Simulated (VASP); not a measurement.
Input of a VASP 6.6.1 run:

The input INCAR:

```
PREC     = Accurate       # precision mode
ENCUT    = 500            # plane-wave cutoff, eV
EDIFF    = 1E-6           # SCF threshold, eV
ISMEAR   = -1             # smearing method
SIGMA    = 0.05           # smearing width, eV
LREAL    = False          # projectors in reciprocal space
LASPH    = True           # aspherical terms in the spheres
NELM     = 120            # most SCF steps
ALGO     = Normal         # electronic algorithm
ISIF     = 2              # what is computed and relaxed
LWAVE    = False          # write WAVECAR
LCHARG   = False          # write CHGCAR
GGA      = PE             # functional
NBANDS   = 15             # bands
GGA_COMPAT= False
```

File KPOINTS:

```
regular mesh
0
Gamma
  6 6 6
```

POSCAR

```
CsBr
1.0
    0.0000000000      3.6940827394      3.6940827394
    3.6940827394      0.0000000000      3.6940827394
    3.6940827394      3.6940827394      0.0000000000
Cs Br
1 1
Direct
    0.0000000000      0.0000000000      0.0000000000
    0.5000000000      0.5000000000      0.5000000000
```

Potentials or basis: VASP PAW PBE potentials, release 64 (Cs_sv, Br).

Run with:

```sh
$ cat potpaw_PBE.64/Cs_sv/POTCAR potpaw_PBE.64/Br/POTCAR > POTCAR
$ mpirun -np 1 vasp_std > vasp.out
```

(1) Estimate the pressure.

(2) Predict the band gap on the k mesh.

## Answers

(1) 0.0 GPa.

(2) 4.26 eV.

Caveat: spin-orbit coupling is left out, which moves the levels of the heavy elements.

Cost: the PBE single point behind this (2 atoms in its input) needed 23 s (wall time) on one MPI rank of AMD EPYC 7R13 (Zen 3). The host was shared with other jobs.
